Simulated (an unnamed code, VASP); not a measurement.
## Li2Se: VASP beside the unnamed code

File INCAR:

```
PREC = Accurate ; ENCUT = 750
EDIFF = 1E-6 ; ISMEAR = 0
SIGMA = 0.1 ; LREAL = False
LASPH = True ; NELM = 120
ALGO = Normal ; ISIF = 2
LWAVE = False ; LCHARG = False
GGA = PS ; NBANDS = 21
GGA_COMPAT = False
```

The input KPOINTS:

```
regular mesh
0
Gamma
  4 6 4
```

The input POSCAR:

```
Li2Se
1.0
    5.1115919586      0.0000000000      0.0000000000
    0.0000000000      3.9262534845      0.0000000000
    0.0000000000      0.0000000000      7.2700469307
Li Se
4 2
Direct
    0.7500000000      0.5000000000      0.6029250000
    0.2500000000      0.5000000000      0.3970750000
    0.7500000000      0.0000000000      0.9282820000
    0.2500000000      0.0000000000      0.0717180000
    0.2500000000      0.5000000000      0.7813460000
    0.7500000000      0.5000000000      0.2186540000
```

Input for the unnamed code:

```yaml
crystal:
  lattice:
    - [5.1115919586, 0.0, 0.0]
    - [0.0, 3.9262534845, 0.0]
    - [0.0, 0.0, 7.2700469307]
  atoms:
    - { symbol: Li, position: [0.75, 0.5, 0.602925] }
    - { symbol: Li, position: [0.25, 0.5, 0.397075] }
    - { symbol: Li, position: [0.75, 0.0, 0.928282] }
    - { symbol: Li, position: [0.25, 0.0, 0.071718] }
    - { symbol: Se, position: [0.25, 0.5, 0.781346] }
    - { symbol: Se, position: [0.75, 0.5, 0.218654] }
basis:
  ecutwfc: 420
kpoints:
  mp_grid: { grid: [4, 6, 4] }
hamiltonian:
  xc: pbesol
scf:
  occupations: { method: gaussian, width: 0.1 }
output:
  forces: true
  stress: true
  eigenvalues: true
```

Alike in both runs: task single point; functional PBEsol; k mesh 4 × 6 × 4; occupations gaussian, width 0.1 eV; no spin polarisation.

|  | VASP | unnamed code |
| --- | --- | --- |
| version | VASP 6.6.1 | unnamed code |
| potentials or method | VASP PAW PBE potentials, release 64 (Li_sv, Se), cutoff 750 eV | scalar-relativistic, plane waves, PAW |
| valence electrons in the cell | 24 | 44 |

```csv
,VASP,unnamed code,unnamed code less VASP
gap on the k mesh at the Fermi level (eV),0.18,0.18,-0.003
least direct gap on the mesh (eV),0.18,0.18,-0.003
pressure (GPa),-5.7,-5.6,+0.03
"traceless stress, the component that is largest in VASP (GPa)",4.26,4.27,+0.007
rms of the force components (eV/Å),0.180,0.180,+0.0007
```

VASP's potentials were made for PBE, not for PBEsol. Atom by atom the forces differ by 0.001 eV/Å (rms over components). With one functional, cell and mesh, what is left measures potentials, basis and numerics. VASP's potentials hold 24 valence electrons a cell and the unnamed code's 44, so a difference there can come from the potentials and not from the codes.
